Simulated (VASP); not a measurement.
Here is a VASP 6.6.1 calculation.

File INCAR:

```
SYSTEM = SiB
  ALGO = Normal
  EDIFF = 1E-6
  ENCUT = 500
  GGA = PE
  GGA_COMPAT = .FALSE.
  ISIF = 2
  ISMEAR = 0
  LASPH = .TRUE.
  LCHARG = .FALSE.
  LREAL = .FALSE.
  LWAVE = .FALSE.
  NBANDS = 10
  NELM = 120
  PREC = Accurate
  SIGMA = 0.2
```

File KPOINTS:

```
k-points
0
G
  8 8 4
  0 0 0
```

Contents of POSCAR:

```
SiB
1.0
    2.3829323770      0.0000000000      0.0000000000
    0.0000000000      2.3829323770      0.0000000000
    0.0000000000      0.0000000000      4.1772360268
Si B
1 1
Direct
    0.5000000000      0.5000000000      0.6103293981
    0.5000000000      0.5000000000      0.1107645219
```

Potentials or basis: VASP PAW PBE potentials, release 64 (Si, B).

The run is started by

```bash
$ cat potpaw_PBE.64/Si/POTCAR potpaw_PBE.64/B/POTCAR > POTCAR
$ mpirun -np 1 vasp_std > vasp.out
```

**Question.** What does it give for the band gap on the k mesh?

**Answer.** Zero (an odd number of electrons rules out a gap without spin polarisation).

**Question.** Predict the largest force.

**Answer.** 0.028 eV/Å.

**Question.** Estimate the pressure.

**Answer.** 0.1 GPa.

Forces in eV/Å, atoms in the order of the input:
```
Si   0.000  0.000  0.028
B    0.000  0.000 -0.028
```

Caveat: the k points lie up to 0.38 Å⁻¹ apart, too coarse for converged energies and pressures of a metal; an odd number of electrons without spin polarisation forces a metal; a magnetic or distorted state may lie lower.

Time and hardware: the PBE single point behind this (2 atoms in its input) needed 11 s (wall time) on one MPI rank of Intel Xeon 8259CL. The host was shared, so the time is rough.
